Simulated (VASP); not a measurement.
# ZnS (F-43m) in VASP: notebook

Runs on ZnS. Level: r2SCAN. Tasks: single point.

Everything below comes from runs of VASP 6.6.1. Logs are shortened: lines on timing, memory, paths and dates and some standing lists are left out, and cuts for length are marked.

## 1. The cell of the first run

The structure is cubic, space group F-43m (No. 216). Conventional cell: a = 5.143 Å, b = 5.143 Å, c = 5.143 Å, α = 90.00°, β = 90.00°, γ = 90.00°. Zn (site symmetry -43m) has 4 S at 2.23 Å within 2.9 Å. Within 2.9 Å of S (site symmetry -43m) lie 4 Zn at 2.23 Å.

## 2. Single point, r2SCAN

POSCAR

```
ZnS
1.0
    0.0000000000      2.5712570480      2.5712570480
    2.5712570480      0.0000000000      2.5712570480
    2.5712570480      2.5712570480      0.0000000000
Zn S
1 1
Direct
    0.7500000000      0.7500000000      0.7500000000
    0.0000000000      0.0000000000      0.0000000000
```

INCAR.step1

```
ALGO = Normal
EDIFF = 1E-4
ENCUT = 520
GGA = PE
ISMEAR = 0
LASPH = True
LCHARG = False
LREAL = False
LWAVE = True
NBANDS = 16
NELM = 80
PREC = Accurate
SIGMA = 0.01
```

INCAR.step2

```
ALGO = Normal
EDIFF = 1E-7
ENCUT = 520
ISIF = 2
ISMEAR = 0
ISTART = 1
LASPH = True
LCHARG = False
LMIXTAU = True
LREAL = False
LWAVE = False
METAGGA = R2SCAN
NBANDS = 16
NELM = 80
PREC = Accurate
SIGMA = 0.01
```

KPOINTS

```
k-points
0
Gamma
  8 8 8
```

Potentials or basis: VASP PAW PBE potentials, release 64 (Zn, S).

Started as:

```
> cat potpaw_PBE.64/Zn/POTCAR potpaw_PBE.64/S/POTCAR > POTCAR
> cp INCAR.step1 INCAR
> mpirun -np 1 vasp_std > vasp.out
> cp INCAR.step2 INCAR
> mpirun -np 1 vasp_std > vasp.out
```

OUTCAR:

```text
EDIFF = 1E-7
   ENCUT = 520
   ISIF = 2
   ISMEAR = 0
   ISTART = 1
   LASPH = True
   LREAL = False
   METAGGA = R2SCAN
   NELM = 80
   PREC = Accurate

 ion  position               nearest neighbor table
   1  0.750  0.750  0.750-   2 2.23   2 2.23   2 2.23   2 2.23
   2  0.000  0.000  0.000-   1 2.23   1 2.23   1 2.23   1 2.23

  LATTYP: Found a face centered cubic cell.
 ALAT       =     5.1425140960

  Lattice vectors:

 A1 = (   0.0000000000,   2.5712570480,   2.5712570480)
 A2 = (   2.5712570480,   0.0000000000,   2.5712570480)
 A3 = (   2.5712570480,   2.5712570480,   0.0000000000)

Analysis of symmetry for initial positions (statically):
=====================================================================
 Subroutine PRICEL returns:
 Original cell was already a primitive cell.

 Routine SETGRP: Setting up the symmetry group for a
 face centered cubic supercell.

 Subroutine GETGRP returns: Found 24 space group operations
 (whereof 24 operations were pure point group operations)
 out of a pool of 48 trial point group operations.

The static configuration has the point symmetry T_d .

Analysis of symmetry for dynamics (positions and initial velocities):
=====================================================================
 Subroutine PRICEL returns:
 Original cell was already a primitive cell.

 Routine SETGRP: Setting up the symmetry group for a
 face centered cubic supercell.

 Subroutine GETGRP returns: Found 24 space group operations
 (whereof 24 operations were pure point group operations)
 out of a pool of 48 trial point group operations.

The dynamic configuration has the point symmetry T_d .

 Subroutine INISYM returns: Found 24 space group operations
 (whereof 24 operations are pure point group operations),
 and found     1 'primitive' translations

----------------------------------------------------------------------------------------

                                     Primitive cell

  volume of cell :      33.9990

  direct lattice vectors                    reciprocal lattice vectors
     0.000000000  2.571257048  2.571257048    -0.194457415  0.194457415  0.194457415
     2.571257048  0.000000000  2.571257048     0.194457415 -0.194457415  0.194457415
     2.571257048  2.571257048  0.000000000     0.194457415  0.194457415 -0.194457415

  length of vectors
     3.636306590  3.636306590  3.636306590     0.336810123  0.336810123  0.336810123

  position of ions in fractional coordinates (direct lattice)
     0.750000000  0.750000000  0.750000000
     0.000000000  0.000000000  0.000000000

  ion indices of the primitive-cell ions
   primitive index   ion index
                 1           1
                 2           2

----------------------------------------------------------------------------------------

 KPOINTS: k-points

Automatic generation of k-mesh.
 Grid dimensions read from file:
 generate k-points for:    8    8    8

 Generating k-lattice:

  Cartesian coordinates                     Fractional coordinates (reciprocal lattice)
    -0.024307177  0.024307177  0.024307177     0.125000000  0.000000000  0.000000000
     0.024307177 -0.024307177  0.024307177     0.000000000  0.125000000  0.000000000
     0.024307177  0.024307177 -0.024307177     0.000000000  0.000000000  0.125000000

  Length of vectors
     0.042101265  0.042101265  0.042101265

  Shift w.r.t. Gamma in fractional coordinates (k-lattice)
     0.000000000  0.000000000  0.000000000

 Subroutine IBZKPT returns following result:
 ===========================================

 Found     29 irreducible k-points:

 Following reciprocal coordinates:
            Coordinates               Weight
  0.000000  0.000000  0.000000      1.000000
  0.125000  0.000000  0.000000      8.000000
  0.250000  0.000000  0.000000      8.000000
  0.375000  0.000000  0.000000      8.000000
  0.500000  0.000000  0.000000      4.000000
  0.125000  0.125000  0.000000      6.000000
[... 16 lines left out ...]
  0.500000  0.250000  0.125000     48.000000
 -0.375000  0.250000  0.125000     24.000000
 [... further k-points ...]
   k-points           NKPTS =     29   k-points in BZ     NKDIM =     29   number of bands    NBANDS=     16
   number of dos      NEDOS =    301   number of ions     NIONS =      2
   total plane-waves  NPLWV =  21952
   dimension x,y,z NGX =    28 NGY =   28 NGZ =   28
   dimension x,y,z NGXF=    56 NGYF=   56 NGZF=   56
   ions per type =               1   1
   NGX,Y,Z   is equivalent  to a cutoff of  12.80, 12.80, 12.80 a.u.
   NGXF,Y,Z  is equivalent  to a cutoff of  25.60, 25.60, 25.60 a.u.
 SYSTEM =  unknown system
   PREC   = accura    normal or accurate (medium, high low for compatibility)
   ISTART =      1    job   : 0-new  1-cont  2-samecut
   ICHARG =      0    charge: 1-file 2-atom 10-const
   ISPIN  =      1    spin polarized calculation?
   LNONCOLLINEAR =      F non collinear calculations
   LSORBIT =      F    spin-orbit coupling
   LASPH  =      T    aspherical Exc in radial PAW
   ENCUT  =  520.0 eV  38.22 Ry    6.18 a.u.   6.76  6.76  6.76*2*pi/ulx,y,z
   NELM   =     80;   NELMIN=  2; NELMDL=  0     # of ELM steps
   EDIFF  = 0.1E-06   stopping-criterion for ELM
   LREAL  =      F    real-space projection
   EDIFFG = 0.1E-05   stopping-criterion for IOM
   NSW    =      0    number of steps for IOM
   IBRION =     -1    ionic relax: 0-MD 1-quasi-New 2-CG
   NFREE  =      0    steps in history (QN), initial steepest desc. (CG)
   ISIF   =      2    stress and relaxation
   ISYM   =      2    0-nonsym 1-usesym 2-fastsym
   POTIM  = 0.5000    time-step for ionic-motion
   TEBEG  =    0.0;   TEEND  =   0.0 temperature during run
   PSTRESS=    0.0 pullay stress
   NELECT =      18.0000    total number of electrons
   NUPDOWN=      -1.0000    fix difference up-down
   EMIN   =  10.00;   EMAX   =-10.00  energy-range for DOS
   EFERMI =   0.00;   METHOD = LEGACY
   ISMEAR =     0;   SIGMA  =   0.01  broadening in eV -4-tet -1-fermi 0-gaus
   EFERMI_NEDOS =   21; number of points for ismear=-14 and -15
   IALGO  =     38    algorithm
   IMIX   =      4    mixing-type and parameters
     AMIX     =   0.40;   BMIX     =  1.00
     AMIX_MAG =   1.60;   BMIX_MAG =  1.00
  volume/ion in A,a.u.               =      17.00       114.72
  Fermi-wavevector in a.u.,A,eV,Ry     =   1.324373  2.502701 23.864111  1.753963
  Thomas-Fermi vector in A             =   2.453912
   LORBIT       =      0    0 simple, 1 ext, 2 COOP (PROOUT), +10 PAW based schemes
   METAGGA = R2SCAN    functional components
   LHFCALC =     F    Hartree Fock is set to
   AEXX    =    0.0000 exact exchange contribution
   IVDW    =     0    specifies the selected vdW correction
   LEPSILON=     F    determine dielectric tensor
   LRPA    =     F    only Hartree local field effects (RPA)
 non-spin polarized calculation
 Gauss-broadening in eV      SIGMA  =   0.01
  energy-cutoff  :      520.00
  volume of cell :       34.00
 maximum number of plane-waves:       941
   NGX = 13   NGY = 13   NGZ = 13

 number of electron      17.9999993 magnetization

 Free energy of the ion-electron system (eV)
  ---------------------------------------------------
  ext. energy  EPLUGINS =         0.00000000
  ---------------------------------------------------
  free energy    TOTEN  =       -18.65391188 eV

  energy without entropy =      -18.65391188  energy(sigma->0) =      -18.65391188

 E-fermi :   3.4701     XC(G=0): -11.0618

 val. band max:        3.3649701362   @ k =   0.0000   0.0000   0.0000
 cond. band min:       6.7195158225   @ k =   0.5000   0.5000   0.0000
 fundamental gap:      3.3545456862
 Fermi energy:         3.4701336100

 k-point     1 :       0.0000    0.0000    0.0000
  band No.  band energies     occupation
      1     -11.5097      2.00000
      2      -3.8732      2.00000
      3      -3.8732      2.00000
      4      -3.8732      2.00000
      5      -3.1188      2.00000
      6      -3.1188      2.00000
[... 8 lines left out ...]
     15      15.8066      0.00000
     16      16.8360      0.00000

 k-point     2 :       0.1250    0.0000    0.0000
  band No.  band energies     occupation
      1     -11.3568      2.00000
      2      -3.8844      2.00000
      3      -3.8434      2.00000
      4      -3.8434      2.00000
      5      -3.1215      2.00000
      6      -3.1215      2.00000
[... 8 lines left out ...]
     15      15.1356      0.00000
     16      17.5020      0.00000

 k-point     3 :       0.2500    0.0000    0.0000
  band No.  band energies     occupation
      1     -10.9521      2.00000
      2      -3.8664      2.00000
      3      -3.7777      2.00000
      4      -3.7776      2.00000
      5      -3.1173      2.00000
      6      -3.1173      2.00000
[... 8 lines left out ...]
     15      14.9553      0.00000
     16      16.6608      0.00000

 k-point     4 :       0.3750    0.0000    0.0000
  band No.  band energies     occupation
      1     -10.4803      2.00000
      2      -3.7250      2.00000
      3      -3.7249      2.00000
      4      -3.6680      2.00000
      5      -3.0926      2.00000
      6      -3.0925      2.00000
[... 8 lines left out ...]
     15      16.3187      0.00000
     16      16.4673      0.00000
[... 324 lines left out ...]
 k-point    22 :       0.3750    0.2500    0.1250
  band No.  band energies     occupation
      1     -10.6310      2.00000
      2      -3.9079      2.00000
      3      -3.6919      2.00000
      4      -3.6605      2.00000
      5      -3.1589      2.00000
      6      -3.0624      2.00000
[... 8 lines left out ...]
     15      17.2181      0.00000
     16      19.8822      0.00000

 k-point    23 :       0.5000    0.2500    0.1250
  band No.  band energies     occupation
      1     -10.2326      2.00000
      2      -3.7659      2.00000
      3      -3.6531      2.00000
      4      -3.5086      2.00000
      5      -3.1026      2.00000
      6      -3.0390      2.00000
[... 8 lines left out ...]
     15      18.5762      0.00000
     16      19.1448      0.00000

 k-point    24 :      -0.3750    0.2500    0.1250
  band No.  band energies     occupation
      1     -10.0505      2.00000
      2      -3.7161      2.00000
      3      -3.6175      2.00000
      4      -3.2653      2.00000
      5      -3.1085      2.00000
      6      -2.7930      2.00000
[... 8 lines left out ...]
     15      18.0635      0.00000
     16      19.1694      0.00000

 [... further k-points ...]

------------------------ aborting loop because EDIFF is reached ----------------------------------------

  FORCE on cell =-STRESS in cart. coord.  units (eV):
  Direction    XX          YY          ZZ          XY          YZ          ZX
  --------------------------------------------------------------------------------------
  -------------------------------------------------------------------------------------
  Total        3.2115050      3.2115050      3.2115050      0.0000000      0.0000000     -0.0000000
  in kB      151.3396425    151.3396425    151.3396425      0.0000000      0.0000000     -0.0000000
  external PRESSURE =     151.3396425 kB  Pullay stress =       0.0000000 kB

 VOLUME and BASIS-vectors are now :
 -----------------------------------------------------------------------------
  energy-cutoff  :      520.00
  volume of cell :       34.00
      direct lattice vectors                 reciprocal lattice vectors
     0.000000000  2.571257048  2.571257048    -0.194457415  0.194457415  0.194457415
     2.571257048  0.000000000  2.571257048     0.194457415 -0.194457415  0.194457415
     2.571257048  2.571257048  0.000000000     0.194457415  0.194457415 -0.194457415

 POSITION                                       TOTAL-FORCE (eV/Angst)
 -----------------------------------------------------------------------------------
      3.85689      3.85689      3.85689        -0.000000     -0.000000     -0.000000
      0.00000      0.00000      0.00000         0.000000      0.000000      0.000000
 -----------------------------------------------------------------------------------
    total drift:                                0.000039      0.000039      0.000039

  FREE ENERGIE OF THE ION-ELECTRON SYSTEM (eV)
  ---------------------------------------------------
  free  energy   TOTEN  =       -18.6539118756 eV

  energy  without entropy=      -18.6539118756  energy(sigma->0) =      -18.65391188
```

Wall time 76 s (1 thread of Intel Xeon Platinum 8259CL at 2.50GHz (Skylake/Cascade Lake), shared host); peak memory 0.16 GiB.

Results:

| Quantity | Value |
| --- | --- |
| Free energy | -18.6539 eV |
| Pressure | 15.1 GPa |
| Band gap on the k mesh | 3.35 eV (least direct gap 3.40 eV) |

Levels at points of the mesh, in eV from the valence-band top:
```
           k point  band 7  band 8  band 9  band 10  band 11  band 12
(0.00, 0.00, 0.00)    0.00    0.00    0.00     3.40     6.73     6.73
(0.50, 0.00, 0.00)   -6.18   -1.13   -1.13     4.09     7.24     7.24
(0.50, 0.50, 0.00)   -5.25   -2.89   -2.89     3.35     4.37    13.03
```

Caveat: the cell stands under pressure; the PAW data sets were made with another functional, which shifts forces and pressure a little. A k mesh can miss the band edges.

## 3. Single point, r2SCAN

This run uses another cell than the first one, of 17.67 Å³/atom.

POSCAR

```
ZnS
1.0
    0.0000000000      2.6047184781      2.6047184781
    2.6047184781      0.0000000000      2.6047184781
    2.6047184781      2.6047184781      0.0000000000
Zn S
1 1
Direct
    0.7500000000      0.7500000000      0.7500000000
    0.0000000000      0.0000000000      0.0000000000
```

INCAR.step1

```
SYSTEM = ZnS
  PREC = Accurate
  ENCUT = 520
  ISMEAR = 0
  SIGMA = 0.01
  LREAL = .False.
  LASPH = .True.
  NELM = 60
  NBANDS = 16
  GGA = PE
  ALGO = Normal
  EDIFF = 1E-4
  LWAVE = .True.
  LCHARG = .False.
```

INCAR.step2

```
SYSTEM = ZnS
  PREC = Accurate
  ENCUT = 520
  EDIFF = 1E-7
  ISMEAR = 0
  SIGMA = 0.01
  LREAL = .False.
  LASPH = .True.
  NELM = 60
  ALGO = Normal
  ISIF = 2
  LWAVE = .False.
  LCHARG = .False.
  METAGGA = R2SCAN
  LMIXTAU = .True.
  NBANDS = 16
  ISTART = 1
```

KPOINTS

```
regular mesh
0
Gamma
  8 8 8
  0 0 0
```

Potentials or basis: VASP PAW PBE potentials, release 64 (Zn, S).

Started as:

```
> cat potpaw_PBE.64/Zn/POTCAR potpaw_PBE.64/S/POTCAR > POTCAR
> cp INCAR.step1 INCAR
> mpirun -np 1 vasp_std > vasp.out
> cp INCAR.step2 INCAR
> mpirun -np 1 vasp_std > vasp.out
```

Wall time 76 s (1 thread of Intel Xeon Platinum 8259CL at 2.50GHz (Skylake/Cascade Lake), shared host); peak memory 0.16 GiB.

Results (log left out):

* Free energy: -18.7588 eV
* Pressure: 10.0 GPa
* Band gap on the k mesh: 3.20 eV

Levels at points of the mesh, in eV from the valence-band top:
| k point | band 7 | band 8 | band 9 | band 10 | band 11 | band 12 |
| --- | --- | --- | --- | --- | --- | --- |
| (0.00, 0.00, 0.00) | 0.00 | 0.00 | 0.00 | 3.20 | 6.79 | 6.79 |
| (0.50, 0.00, 0.00) | -6.03 | -1.06 | -1.06 | 4.03 | 7.29 | 7.29 |
| (0.50, 0.50, 0.00) | -5.08 | -2.72 | -2.72 | 3.46 | 4.41 | 12.68 |

Caveat: the cell stands under pressure; the PAW data sets were made with another functional, which shifts forces and pressure a little. A k mesh can miss the band edges.
